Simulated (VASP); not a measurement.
Write the native input for VASP 6.6.1 that does the following.

```yaml
Task: single point
Functional: PBE
Potentials_or_basis: VASP PAW PBE potentials, release 64 (Y_sv, Si, Cl, F)
Cutoff: 520 eV
k_mesh: 12 × 12 × 4
Occupations: gaussian, width 0.1 eV
Spin: no spin polarisation
Dipole_correction: no
Further_INCAR_settings: ALGO = Normal; EDIFF = 1e-06; NBANDS = 28
```

The structure of Y2SiClF lies in POSCAR:

```
Y2SiClF
1.0
    3.7417780532      0.0000000000      0.0000000000
   -1.8708890266      3.2404748494      0.0000000000
    0.0000000000      0.0000000000     11.2490046342
Y Si Cl F
2 1 1 1
Direct
    0.0000000000      0.0000000000      0.0082214383
    0.3333333333      0.6666666667      0.4527248247
    0.0000000000      0.0000000000      0.2738057221
    0.6666666667      0.3333333333      0.5996725315
    0.0000000000      0.0000000000      0.8320809434
```

One way to write it, as run:

INCAR

```
PREC     = Accurate       # precision mode
ENCUT    = 520            # plane-wave cutoff, eV
EDIFF    = 1E-6           # SCF threshold, eV
ISMEAR   = 0              # smearing method
SIGMA    = 0.1            # smearing width, eV
LREAL    = F              # projectors in reciprocal space
LASPH    = T              # aspherical terms in the spheres
NELM     = 60             # most SCF steps
ALGO     = Normal         # electronic algorithm
ISIF     = 2              # what is computed and relaxed
LWAVE    = F              # write WAVECAR
LCHARG   = F              # write CHGCAR
GGA      = PE             # functional
NBANDS   = 28             # bands
```

KPOINTS

```
regular mesh
0
Gamma
  12 12 4
```

Potentials or basis: VASP PAW PBE potentials, release 64 (Y_sv, Si, Cl, F).

The run is started by

```bash
$ cat potpaw_PBE.64/Y_sv/POTCAR potpaw_PBE.64/Si/POTCAR potpaw_PBE.64/Cl/POTCAR potpaw_PBE.64/F/POTCAR > POTCAR
$ mpirun -np 1 vasp_std > vasp.out
```

Results of the run:

```yaml
Pressure: 0.0 GPa
Largest_force: 0.069 eV/Å
Band_gap_on_the_k_mesh: zero (bands 20 and 21 overlap by 1.23 eV)
```

It took 5.1 min on 1 thread of Intel Xeon 8259CL, on a shared host, peak memory 0.44 GiB.
